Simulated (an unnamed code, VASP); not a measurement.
## One calculation of BeS, two programs

```xyz
2
Lattice="0.0000 2.4352 2.4352 2.4352 0.0000 2.4352 2.4352 2.4352 0.0000" Properties=species:S:1:pos:R:3 pbc="T T T"
Be    0.0000    0.0000    0.0000
S     1.2176    1.2176    1.2176
```

Alike in both runs: task single point; functional PBE; dispersion D3(BJ); k mesh 6 × 6 × 6; occupations gaussian, width 0.1 eV; no spin polarisation.

|  | VASP | unnamed code |
| --- | --- | --- |
| version | VASP 6.6.1 | unnamed code |
| potentials or method | VASP PAW PBE potentials, release 64 (Be, S) | scalar-relativistic, plane waves, PAW |
| plane-wave cutoff (eV) | 600 | 420 |
| valence electrons in the cell | 8 | 8 |

```csv
,VASP,unnamed code,unnamed code less VASP
gap on the k mesh at the Fermi level (eV),3.14,3.14,0.000
least direct gap on the mesh (eV),5.67,5.66,-0.015
pressure (GPa),-3.1,-3.1,-0.06
```

Cost of the runs:

|  | VASP | unnamed code |
| --- | --- | --- |
| wall time | not given | 0.64 s |
| run on | 1 core | 2 threads |
| processor | Intel Xeon 8259CL | Intel Xeon Platinum 8259CL (Skylake/Cascade Lake) |
| launch command | `mpirun -np 1 vasp_std > vasp.out` | `dft run input.yaml --threads 2 --pin off --max-ram 5120MiB --backend cpu --events-out ev --progress --plain --runs-dir out` |

Each run was timed once on a shared host, so it is rough. A run may also have computed things that aren't shown. The unnamed code was a development build.
